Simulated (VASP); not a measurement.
MnS:

```xyz
2
Lattice="0.0000 2.6217 2.6217 2.6217 0.0000 2.6217 2.6217 2.6217 0.0000" Properties=species:S:1:pos:R:3 pbc="T T T"
Mn    0.0000    0.0000    0.0000
S     2.6217    2.6217    2.6217
```

Base run:

| Property | Result |
| --- | --- |
| Program | VASP 6.6.1 |
| Functional | r2SCAN |
| Potentials or basis | VASP PAW PBE potentials, release 64 (Mn_pv, S) |
| Cutoff | 520 eV |
| k mesh | 9 × 9 × 9 |
| Occupations | fermi-dirac, width 0.05 eV |
| Spin | collinear spin, ferromagnetic start |
| Starting moments | [4.0, 0.0] μB |

Its results: pressure -1.1 GPa; net moment 4.99 μB per cell; site moments Mn +4.51; S +0.13 μB.

Q: The run is repeated on the same cell with these changes: functional from r2SCAN to RPBE; further incar settings from ALGO = Normal; EDIFF = 1e-06; NBANDS = 20 to ALGO = Fast; EDIFF = 1e-06; NBANDS = 20. What comes out?

A: Pressure -0.6 GPa; net moment 4.80 μB per cell; site moments Mn +4.33; S +0.11 μB.

Caveats: the PAW data sets were made with another functional, which shifts forces and pressure a little; a cell with one magnetic atom can't hold antiferromagnetic order, which such compounds often take.

Wall times with 2 atoms in the input: RPBE single point, 90 s; r2SCAN single point, 3 min. They ran on one MPI rank of virtual AMD Turin. Launch command: `mpirun -np 1 vasp_std > vasp.out`. This isn't a like-for-like benchmark. The hosts were shared with other jobs.
